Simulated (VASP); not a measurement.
Here is a VASP 6.6.1 calculation.

File INCAR:

```
PREC = Accurate
ENCUT = 520
EDIFF = 1E-6
ISMEAR = 0
SIGMA = 0.02
LREAL = False
LASPH = True
NELM = 80
ALGO = Normal
ISIF = 2
LWAVE = False
LCHARG = False
GGA = PE
NBANDS = 35
```

KPOINTS

```
regular mesh
0
Gamma
  12 12 2
```

Contents of POSCAR:

```
Te2Mo
1.0
    3.5568542365      0.0000000000      0.0000000000
   -1.7784271182      3.0803261263      0.0000000000
    0.0000000000      0.0000000000     15.2808580742
Te Mo
4 2
Direct
    0.3333333333      0.6666666667      0.6317033944
    0.6666666667      0.3333333333      0.1317033944
    0.6666666667      0.3333333333      0.3682966056
    0.3333333333      0.6666666667      0.8682966056
    0.3333333333      0.6666666667      0.2500000000
    0.6666666667      0.3333333333      0.7500000000
```

Potentials or basis: VASP PAW PBE potentials, release 64 (Te, Mo_sv).

The run is started by

```sh
$ cat potpaw_PBE.64/Te/POTCAR potpaw_PBE.64/Mo_sv/POTCAR > POTCAR
$ mpirun -np 1 vasp_std > vasp.out
```

(1) What does it give for the band gap on the k mesh?

(2) Estimate the largest force.

(3) Estimate the pressure.

Answers

(1) 1.02 eV (least direct gap 1.03 eV).

(2) 0.017 eV/Å.

(3) 0.0 GPa.

Caveat: spin-orbit coupling is left out, which moves the levels of the heavy elements; this functional lacks dispersion, which binds layers or chains, so the pressure and a relaxed spacing across them are unreliable.

The PBE single point behind this (6 atoms in its input) took 4.3 min of wall time on one MPI rank of AMD EPYC 7R43 (Zen 3). The host was shared with other jobs, which can slow a run.
